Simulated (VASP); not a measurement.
A run of VASP 6.6.1 is set up as follows.

Contents of INCAR:

```
SYSTEM = Au
ALGO = Normal
EDIFF = 1E-6
ENCUT = 500
GGA = PE
GGA_COMPAT = .FALSE.
ISIF = 2
ISMEAR = -1
LASPH = .TRUE.
LCHARG = .FALSE.
LMAXMIX = 4
LNONCOLLINEAR = .TRUE.
LORBIT = 11
LORBMOM = .TRUE.
LREAL = .FALSE.
LSORBIT = .TRUE.
LWAVE = .FALSE.
MAGMOM = 0 0 0
NBANDS = 22
NELM = 200
PREC = Accurate
SIGMA = 0.1
```

Contents of KPOINTS:

```
k-points
0
G
  13 13 13
  0 0 0
```

POSCAR

```
Au
1.0
   -1.6513495561      1.6513495561      1.6513495561
    1.6513495561     -1.6513495561      1.6513495561
    1.6513495561      1.6513495561     -1.6513495561
Au
1
Direct
    0.0000000000      0.0000000000      0.0000000000
```

Potentials or basis: VASP PAW PBE potentials, release 64 (Au).

Run with:

```sh
$ cat potpaw_PBE.64/Au/POTCAR > POTCAR
$ mpirun -np 1 vasp_ncl > vasp.out
```

(1) What does it give for the pressure?

(2) Predict the net moment.

## Answers

(1) -0.9 GPa.

(2) 0.00 μB per cell.

Time and hardware: the PBE single point with spin-orbit coupling behind this took 85 s of wall time on one MPI rank of Intel Xeon (Emerald Rapids). The host was shared, so the time is rough.
